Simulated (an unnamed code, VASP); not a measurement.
**FeO: VASP beside the unnamed code**

Contents of INCAR:

```
PREC     = Accurate       # precision mode
ENCUT    = 520            # plane-wave cutoff, eV
EDIFF    = 1E-6           # SCF threshold, eV
ISMEAR   = -1             # smearing method
SIGMA    = 0.05           # smearing width, eV
LREAL    = F              # projectors in reciprocal space
LASPH    = T              # aspherical terms in the spheres
NELM     = 150            # most SCF steps
ALGO     = Normal         # electronic algorithm
ISIF     = 2              # what is computed and relaxed
LWAVE    = F              # write WAVECAR
LCHARG   = T              # write CHGCAR
ISPIN    = 2              # spin polarisation
MAGMOM   = -2.68 0.05 0 0 # initial moments
LORBIT   = 11             # projections on sites
LMAXMIX  = 4              # l up to which the mixer works
GGA      = PS             # functional
LELF     = T              # ELF
LVHAR    = T            
NBANDS   = 26             # bands
```

Contents of KPOINTS:

```
Automatic mesh
0
Gamma
  9 9 5
```

POSCAR

```
FeO
1.0
    3.0458920022      0.0000000000      0.0000000000
    0.0000000000      3.0458920022      0.0000000000
    0.0000000000      0.0000000000      5.4642115070
Fe O
2 2
Direct
    0.5000000000      0.0000000000      0.5000000000
    0.0000000000      0.5000000000      0.0000000000
    0.5000000000      0.5000000000      0.2500000000
    0.5000000000      0.5000000000      0.7500000000
```

input.yaml

```yaml
crystal:
  lattice:
    - [3.0458920022, 0.0, 0.0]
    - [0.0, 3.0458920022, 0.0]
    - [0.0, 0.0, 5.464211507]
  atoms:
    - { symbol: Fe, position: [0.5, 0.0, 0.5], spin: -2.68 }
    - { symbol: Fe, position: [0.0, 0.5, 0.0], spin: 0.05 }
    - { symbol: O, position: [0.5, 0.5, 0.25] }
    - { symbol: O, position: [0.5, 0.5, 0.75] }
hamiltonian:
  xc: pbesol
  pseudopotentials: { kind: paw }
magnetization:
  spin_polarized: true
kpoints:
  mp_grid: { grid: [9, 9, 5] }
scf:
  occupations: { method: fermi_dirac, width: 0.05 }
output:
  forces: true
  stress: true
  eigenvalues: true
  write_density: true
  write_potential: true
  elf: true
  volumetric_format: npy
```

Alike in both runs: task single point; functional PBEsol; k mesh 9 × 9 × 5; occupations fermi-dirac, width 0.05 eV; collinear spin.

|  | VASP | unnamed code |
| --- | --- | --- |
| version | VASP 6.6.1 | unnamed code |
| potentials or method | VASP PAW PBE potentials, release 64 (Fe, O) | unnamed-code PAW |
| plane-wave cutoff (eV) | 520 | 420 |
| valence electrons in the cell | 28 | 44 |

|  | VASP | unnamed code | unnamed code less VASP |
| --- | --- | --- | --- |
| gap on the k mesh at the Fermi level (eV) | none | none | - |
| pressure (GPa) | -27.3 | -18.4 | +8.91 |
| traceless stress, the component that is largest in VASP (GPa) | 6.63 | 1.53 | -5.098 |
| rms of the force components (eV/Å) | 0.316 | 0.000 | -0.3161 |
| net moment per atom (μB) | 0.87 | 0.00 | -0.866 |
| size of the moment on the site where the two differ most (μB) | 0.02 | 3.13 | +3.116 |

The net moments are unlike, so the other rows may belong to different states. VASP's potentials were made for PBE, not for PBEsol. Site moments also hang on the region over which each program counts them. Atom by atom the forces differ by 0.316 eV/Å (rms over components). A gap of «none» marks a metal or a gap that the smearing closes. VASP's potentials hold 28 valence electrons a cell and the unnamed code's 44, so a difference there can come from the potentials and not from the codes.

How long it took:

- unnamed code: 5.2 s of wall time on 2 threads of an AMD EPYC 9R45 (Zen 5), started by `dft run input.yaml --threads 2 --pin off --max-ram 5632MiB --backend cpu --events-out ev --progress --plain --runs-dir out`.

Each time is that of a single run on a host shared with other jobs, which can slow it. A time includes anything else that the run computed. The unnamed code was a development build.
